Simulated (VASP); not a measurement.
# Ir (Fd-3m) in VASP: further runs, part 2 of 2

VASP 6.6.1.

### 3 Single point, r2SCAN

This run uses another cell than the first one, of 21.07 Å³/atom.

The input, POSCAR:

```
Ir
1.0
    0.0000000000      2.7620674556      2.7620674556
    2.7620674556      0.0000000000      2.7620674556
    2.7620674556      2.7620674556      0.0000000000
Ir
2
Direct
    0.5000000000      0.5000000000      0.5000000000
    0.7500000000      0.7500000000      0.7500000000
```

The input, INCAR.step1:

```
SYSTEM = Ir
PREC     = Accurate       ! precision mode
ENCUT    = 520            ! plane-wave cutoff, eV
ISMEAR   = 0              ! smearing method
SIGMA    = 0.1            ! smearing width, eV
LREAL    = .False.        ! projectors in reciprocal space
LASPH    = .True.         ! aspherical terms in the spheres
NELM     = 80             ! most SCF steps
NBANDS   = 16             ! bands
GGA      = PE             ! functional
ALGO     = Normal         ! electronic algorithm
EDIFF    = 1E-4           ! SCF threshold, eV
LWAVE    = .True.         ! write WAVECAR
LCHARG   = .False.        ! write CHGCAR
```

The input, INCAR.step2:

```
SYSTEM = Ir
PREC     = Accurate       ! precision mode
ENCUT    = 520            ! plane-wave cutoff, eV
EDIFF    = 1E-7           ! SCF threshold, eV
ISMEAR   = 0              ! smearing method
SIGMA    = 0.1            ! smearing width, eV
LREAL    = .False.        ! projectors in reciprocal space
LASPH    = .True.         ! aspherical terms in the spheres
NELM     = 80             ! most SCF steps
ALGO     = Normal         ! electronic algorithm
ISIF     = 2              ! what is computed and relaxed
LWAVE    = .False.        ! write WAVECAR
LCHARG   = .False.        ! write CHGCAR
METAGGA  = R2SCAN         ! meta-GGA
LMIXTAU  = .True.       
NBANDS   = 16             ! bands
ISTART   = 1
```

The input, KPOINTS:

```
regular mesh
0
Gamma
  14 14 14
  0 0 0
```

Potentials or basis: VASP PAW PBE potentials, release 64 (Ir).

The run is started by

```sh
$ cat potpaw_PBE.64/Ir/POTCAR > POTCAR
$ cp INCAR.step1 INCAR
$ mpirun -np 1 vasp_std > vasp.out
$ cp INCAR.step2 INCAR
$ mpirun -np 1 vasp_std > vasp.out
```

OUTCAR:

```text
SYSTEM = Ir
   PREC = Accurate
   ENCUT = 520
   EDIFF = 1E-7
   ISMEAR = 0
   LREAL = .False.
   LASPH = .True.
   NELM = 80
   ISIF = 2
   METAGGA = R2SCAN
   ISTART = 1

 ion  position               nearest neighbor table
   1  0.500  0.500  0.500-   2 2.39   2 2.39   2 2.39   2 2.39
   2  0.750  0.750  0.750-   1 2.39   1 2.39   1 2.39   1 2.39

  LATTYP: Found a face centered cubic cell.
 ALAT       =     5.5241349112

  Lattice vectors:

 A1 = (   0.0000000000,   2.7620674556,   2.7620674556)
 A2 = (   2.7620674556,   0.0000000000,   2.7620674556)
 A3 = (   2.7620674556,   2.7620674556,   0.0000000000)

Analysis of symmetry for initial positions (statically):
=====================================================================
 Subroutine PRICEL returns:
 Original cell was already a primitive cell.

 Routine SETGRP: Setting up the symmetry group for a
 face centered cubic supercell.

 Subroutine GETGRP returns: Found 48 space group operations
 (whereof 24 operations were pure point group operations)
 out of a pool of 48 trial point group operations.

The static configuration has the point symmetry T_d .
 The point group associated with its full space group is O_h .

Analysis of symmetry for dynamics (positions and initial velocities):
=====================================================================
 Subroutine PRICEL returns:
 Original cell was already a primitive cell.

 Routine SETGRP: Setting up the symmetry group for a
 face centered cubic supercell.

 Subroutine GETGRP returns: Found 48 space group operations
 (whereof 24 operations were pure point group operations)
 out of a pool of 48 trial point group operations.

The dynamic configuration has the point symmetry T_d .
 The point group associated with its full space group is O_h .

[... 114 lines left out ...]
   EFERMI_NEDOS =   21; number of points for ismear=-14 and -15
   IALGO  =     38    algorithm
   IMIX   =      4    mixing-type and parameters
     AMIX     =   0.40;   BMIX     =  1.00
     AMIX_MAG =   1.60;   BMIX_MAG =  1.00
  volume/ion in A,a.u.               =      21.07       142.20
  Fermi-wavevector in a.u.,A,eV,Ry     =   1.232882  2.329808 20.680817  1.519997
  Thomas-Fermi vector in A             =   2.367634
   LORBIT       =      0    0 simple, 1 ext, 2 COOP (PROOUT), +10 PAW based schemes
   METAGGA = R2SCAN    functional components
   LHFCALC =     F    Hartree Fock is set to
   AEXX    =    0.0000 exact exchange contribution
   IVDW    =     0    specifies the selected vdW correction
   LEPSILON=     F    determine dielectric tensor
   LRPA    =     F    only Hartree local field effects (RPA)
 non-spin polarized calculation
 Gauss-broadening in eV      SIGMA  =   0.10
  energy-cutoff  :      520.00
  volume of cell :       42.14
 maximum number of plane-waves:      1158
 NGX is ok and might be reduce to    30
   NGX = 15   NGY = 15   NGZ = 15

 number of electron      18.0000001 magnetization

 Free energy of the ion-electron system (eV)
  ---------------------------------------------------
  ext. energy  EPLUGINS =         0.00000000
  ---------------------------------------------------
  free energy    TOTEN  =      -102.74502851 eV

  energy without entropy =     -102.73347159  energy(sigma->0) =     -102.73925005

 E-fermi :   5.3197     XC(G=0): -12.1618

 val. band max:        5.3100934397   @ k =   0.5000   0.3571   0.1429
 cond. band min:       5.3409944408   @ k =   0.5000   0.3571   0.0714
 fundamental gap:      0.0309010010
 Fermi energy:         5.3196882668

 k-point     1 :       0.0000    0.0000    0.0000
  band No.  band energies     occupation
      1      -3.1184      2.00000
      2      -0.1734      2.00000
      3      -0.1734      2.00000
      4       0.3003      2.00000
      5       0.3003      2.00000
      6       0.3003      2.00000
[... 433 lines left out ...]
      3       0.1003      2.00000
      4       0.1795      2.00000
      5       0.4803      2.00000
      6       1.2261      2.00000
[... 8 lines left out ...]
     15      15.8840      0.00000
     16      18.1270      0.00000

 [... further k-points ...]

------------------------ aborting loop because EDIFF is reached ----------------------------------------

  FORCE on cell =-STRESS in cart. coord.  units (eV):
  Direction    XX          YY          ZZ          XY          YZ          ZX
  --------------------------------------------------------------------------------------
  -------------------------------------------------------------------------------------
  Total        0.1000209      0.1000209      0.1000209     -0.0000000      0.0000000     -0.0000000
  in kB        3.8024929      3.8024929      3.8024929     -0.0000000      0.0000000     -0.0000000
  external PRESSURE =       3.8024929 kB  Pullay stress =       0.0000000 kB

 VOLUME and BASIS-vectors are now :
 -----------------------------------------------------------------------------
  energy-cutoff  :      520.00
  volume of cell :       42.14
      direct lattice vectors                 reciprocal lattice vectors
     0.000000000  2.762067456  2.762067456    -0.181023819  0.181023819  0.181023819
     2.762067456  0.000000000  2.762067456     0.181023819 -0.181023819  0.181023819
     2.762067456  2.762067456  0.000000000     0.181023819  0.181023819 -0.181023819

 POSITION                                       TOTAL-FORCE (eV/Angst)
 -----------------------------------------------------------------------------------
      2.76207      2.76207      2.76207         0.000000      0.000000      0.000000
      4.14310      4.14310      4.14310        -0.000000     -0.000000     -0.000000
 -----------------------------------------------------------------------------------
    total drift:                                0.000000     -0.000000     -0.000000

  FREE ENERGIE OF THE ION-ELECTRON SYSTEM (eV)
  ---------------------------------------------------
  free  energy   TOTEN  =      -102.7450285051 eV

  energy  without entropy=     -102.7334715934  energy(sigma->0) =     -102.73925005
```

OUTCAR.step1:

```text
SYSTEM = Ir
   PREC = Accurate
   ENCUT = 520
   ISMEAR = 0
   LREAL = .False.
   LASPH = .True.
[... 680 lines left out ...]
      2.76207      2.76207      2.76207         0.000000      0.000000      0.000000
      4.14310      4.14310      4.14310        -0.000000     -0.000000     -0.000000
 -----------------------------------------------------------------------------------
    total drift:                                0.000000     -0.000000     -0.000000

  FREE ENERGIE OF THE ION-ELECTRON SYSTEM (eV)
  ---------------------------------------------------
  free  energy   TOTEN  =       -15.6977941272 eV

  energy  without entropy=      -15.6866865230  energy(sigma->0) =      -15.69224033
```

OSZICAR.step1:

```text
N       E                     dE             d eps       ncg     rms          rms(c)
DAV:   1     0.139533784465E+03    0.13953E+03   -0.81589E+03  3328   0.106E+03
DAV:   2    -0.119017954134E+02   -0.15144E+03   -0.13351E+03  3344   0.286E+02
DAV:   3    -0.165903147885E+02   -0.46885E+01   -0.46106E+01  4360   0.588E+01
DAV:   4    -0.166392126889E+02   -0.48898E-01   -0.48876E-01  3832   0.560E+00
DAV:   5    -0.166404751744E+02   -0.12625E-02   -0.12625E-02  4528   0.923E-01    0.151E+01
DAV:   6    -0.158225876735E+02    0.81789E+00   -0.14646E+00  4504   0.138E+01    0.596E+00
DAV:   7    -0.157143548047E+02    0.10823E+00   -0.19892E-01  4744   0.446E+00    0.208E+00
DAV:   8    -0.156979219871E+02    0.16433E-01   -0.18336E-02  3784   0.108E+00    0.264E-01
DAV:   9    -0.156977523204E+02    0.16967E-03   -0.57592E-04  4024   0.185E-01    0.359E-02
DAV:  10    -0.156977941272E+02   -0.41807E-04   -0.37926E-05  2488   0.494E-02
   1 F= -.15697794E+02 E0= -.15692240E+02  d E =-.111076E-01
```

Run time: 1.9 min. Hardware: 1 thread of Intel Xeon 6975P-C (Granite Rapids), shared host; peak memory 0.21 GiB.

What came out:

```
Free energy            : -102.7450 eV
Pressure               : 0.4 GPa
Band gap on the k mesh : zero (bands 9 and 10 overlap by 1.72 eV)
```

Levels at points of the mesh, in eV from the Fermi level:
```tsv
k point	band 5	band 6	band 7	band 8	band 9	band 10	band 11	band 12	band 13	band 14
(0.00, 0.00, 0.00)	-5.02	-5.02	-1.86	-1.86	-1.86	0.80	0.80	11.61	11.72	13.12
(0.50, 0.00, 0.00)	-5.08	-5.08	-2.02	-1.14	-1.14	0.27	0.27	1.58	9.24	9.24
(0.50, 0.50, 0.00)	-3.91	-3.91	-2.71	-2.71	0.63	0.63	2.12	2.12	3.92	3.92
```

Caveat: the PAW data sets were made with another functional, which shifts forces and pressure a little; spin-orbit coupling is left out, which moves the levels of the heavy elements.

### 4 Relaxation of cell and atoms, r2SCAN

This run uses another cell than the first one, of 31.60 Å³/atom.

The input, POSCAR:

```
Ir
1.0
    0.0000000000      3.1616717743      3.1616717743
    3.1616717743      0.0000000000      3.1616717743
    3.1616717743      3.1616717743      0.0000000000
Ir
2
Direct
    0.5000000000      0.5000000000      0.5000000000
    0.7500000000      0.7500000000      0.7500000000
```

INCAR.step1, as its differences from that of step 3:

```diff
@@ -2,3 +2,3 @@
 PREC     = Accurate       ! precision mode
-ENCUT    = 520            ! plane-wave cutoff, eV
+ENCUT    = 600            ! plane-wave cutoff, eV
 ISMEAR   = 0              ! smearing method
@@ -8,3 +8,2 @@
 NELM     = 80             ! most SCF steps
-NBANDS   = 16             ! bands
 GGA      = PE             ! functional
```

The input, INCAR.step2:

```
SYSTEM = Ir
PREC     = Accurate       ! precision mode
ENCUT    = 600            ! plane-wave cutoff, eV
EDIFF    = 1E-6           ! SCF threshold, eV
ISMEAR   = 0              ! smearing method
SIGMA    = 0.1            ! smearing width, eV
LREAL    = .False.        ! projectors in reciprocal space
LASPH    = .True.         ! aspherical terms in the spheres
NELM     = 80             ! most SCF steps
ALGO     = Normal         ! electronic algorithm
ISIF     = 3              ! what is computed and relaxed
LWAVE    = .False.        ! write WAVECAR
LCHARG   = .False.        ! write CHGCAR
METAGGA  = R2SCAN         ! meta-GGA
LMIXTAU  = .True.       
IBRION   = 2              ! ionic algorithm
NSW      = 80             ! ionic steps
EDIFFG   = -0.05          ! ionic threshold
ISTART   = 1
```

The input, KPOINTS:

```
regular mesh
0
Gamma
  6 6 6
  0 0 0
```

The run is started by

```sh
$ cat potpaw_PBE.64/Ir/POTCAR > POTCAR
$ cp INCAR.step1 INCAR
$ mpirun -np 1 vasp_std > vasp.out
$ cp INCAR.step2 INCAR
$ mpirun -np 1 vasp_std > vasp.out
```

Run time: 3.3 min. Hardware: 1 thread of Intel Xeon 6975P-C (Granite Rapids), shared host; peak memory 0.24 GiB.

The run converged. Its results:

| Property | Result |
| --- | --- |
| Free energy | -102.7375 eV |
| Relaxed volume | 21.22 Å³/atom |
| Relaxed cell | a = 3.915 Å, b = 3.915 Å, c = 3.915 Å, α = 60.00°, β = 60.00°, γ = 60.00° |
| Space group after relaxing (to 0.1 Å) | Fd-3m (No. 227) |
| Pressure after relaxing | -0.4 GPa |
| Band gap on the k mesh | zero (bands 9 and 10 overlap by 1.41 eV) |

Final structure:
```cif
data_structure
_symmetry_space_group_name_H-M 'P 1'
_symmetry_Int_Tables_number 1
_cell_length_a 3.9150
_cell_length_b 3.9150
_cell_length_c 3.9150
_cell_angle_alpha 60.000
_cell_angle_beta 60.000
_cell_angle_gamma 60.000
_cell_volume 42.43
loop_
_atom_site_label
_atom_site_type_symbol
_atom_site_fract_x
_atom_site_fract_y
_atom_site_fract_z
_atom_site_occupancy
Ir1 Ir 0.50000 0.50000 0.50000 1
Ir2 Ir 0.75000 0.75000 0.75000 1
```

Levels at points of the mesh, in eV from the Fermi level:
```
           k point  band 5  band 6  band 7  band 8  band 9  band 10  band 11  band 12  band 13
(0.00, 0.00, 0.00)   -4.96   -4.96   -1.82   -1.82   -1.82     0.81     0.81    11.55    11.66
(0.50, 0.00, 0.00)   -5.01   -5.01   -2.01   -1.11   -1.11     0.29     0.29     1.58     9.19
(0.50, 0.50, 0.00)   -3.88   -3.88   -2.66   -2.66    0.64     0.64     2.12     2.12     3.91
```

Caveat: the volume moved by over 15 % at a fixed basis, so the end points are rough; the PAW data sets were made with another functional, which shifts forces and pressure a little; spin-orbit coupling is left out, which moves the levels of the heavy elements.

### 5 Relaxation of cell and atoms, r2SCAN

The input, POSCAR:

```
Ir
1.0
    0.0000000000      2.7649746194      2.7649746194
    2.7649746194      0.0000000000      2.7649746194
    2.7649746194      2.7649746194      0.0000000000
Ir
2
Direct
    0.5000000000      0.5000000000      0.5000000000
    0.7500000000      0.7500000000      0.7500000000
```

The input, INCAR.step1:

```
SYSTEM = Ir
ALGO = Normal ; EDIFF = 1E-4
ENCUT = 600 ; GGA = PE
ISMEAR = 0 ; LASPH = .TRUE.
LCHARG = .FALSE. ; LREAL = .FALSE.
LWAVE = .TRUE. ; NELM = 80
PREC = Accurate ; SIGMA = 0.1
```

The input, INCAR.step2:

```
SYSTEM = Ir
ALGO = Normal ; EDIFF = 1E-6
EDIFFG = -0.01 ; ENCUT = 600
IBRION = 2 ; ISIF = 3
ISMEAR = 0 ; ISTART = 1
LASPH = .TRUE. ; LCHARG = .FALSE.
LMIXTAU = .TRUE. ; LREAL = .FALSE.
LWAVE = .FALSE. ; METAGGA = R2SCAN
NELM = 80 ; NSW = 80
PREC = Accurate ; SIGMA = 0.1
```

The input, KPOINTS:

```
k-points
0
G
  14 14 14
  0 0 0
```

The run is started by

```sh
$ cat potpaw_PBE.64/Ir/POTCAR > POTCAR
$ cp INCAR.step1 INCAR
$ mpirun -np 1 vasp_std > vasp.out
$ cp INCAR.step2 INCAR
$ mpirun -np 1 vasp_std > vasp.out
```

It took 2.5 min on 1 thread of Intel Xeon 6975P-C (Granite Rapids), shared host; peak memory 0.24 GiB.

The run converged. Its results:

| Quantity | Value |
| --- | --- |
| Free energy | -102.7447 eV |
| Relaxed volume | 21.11 Å³/atom |
| Relaxed cell | a = 3.909 Å, b = 3.909 Å, c = 3.909 Å, α = 60.00°, β = 60.00°, γ = 60.00° |
| Space group after relaxing (to 0.1 Å) | Fd-3m (No. 227) |
| Energy gained by relaxing | 0.0 meV/atom |
| Ionic steps | 3 |
| Pressure after relaxing | 0.0 GPa |
| Band gap on the k mesh | zero (bands 9 and 10 overlap by 1.72 eV) |

Final structure:
```yaml
crystal:
  lattice:
    - [0.00000, 2.76393, 2.76393]
    - [2.76393, 0.00000, 2.76393]
    - [2.76393, 2.76393, 0.00000]
  atoms:
    - { symbol: Ir, position: [0.50000, 0.50000, 0.50000] }
    - { symbol: Ir, position: [0.75000, 0.75000, 0.75000] }
```

Levels at points of the mesh, in eV from the Fermi level:
```
           k point  band 6  band 7  band 8  band 9  band 10  band 11  band 12  band 13
(0.00, 0.00, 0.00)   -5.01   -1.85   -1.85   -1.85     0.79     0.79    11.60    11.71
(0.50, 0.00, 0.00)   -5.06   -2.02   -1.13   -1.13     0.27     0.27     1.57     9.23
(0.50, 0.50, 0.00)   -3.91   -2.70   -2.70    0.62     0.62     2.12     2.12     3.92
```

Caveat: the PAW data sets were made with another functional, which shifts forces and pressure a little; spin-orbit coupling is left out, which moves the levels of the heavy elements.

### 6 Summary

```csv
task,cell,k mesh,cutoff (eV),gap on the mesh (eV),pressure (GPa),relaxed volume (Å³/atom)
single point,"a = 3.910 Å, angles 60.0°, 2 atoms",6 × 6 × 6,520,none,0.4,-
single point,"a = 3.906 Å, angles 60.0°, 2 atoms",14 × 14 × 14,520,none,0.4,-
relaxation of cell and atoms,"relaxed from a = 4.471 Å, angles 60.0°, 2 atoms",6 × 6 × 6,600,none,-0.4,21.22
relaxation of cell and atoms,"relaxed from a = 3.910 Å, angles 60.0°, 2 atoms",14 × 14 × 14,600,none,0.0,21.11
```

Alike in all rows: level r2SCAN; potentials or basis VASP PAW PBE potentials, release 64 (Ir); no spin polarisation; smearing gaussian 0.1 eV.

Caveats: the PAW data sets were made with another functional, which shifts forces and pressure a little; spin-orbit coupling is left out, which moves the levels of the heavy elements; the volume moved by over 15 % at a fixed basis, so the end points are rough (at least some runs).

Total energies depend on the potentials used, so only differences within one code and one set of settings carry meaning.

The gap in the log of VASP goes by the Fermi energy; the results here count the filled bands.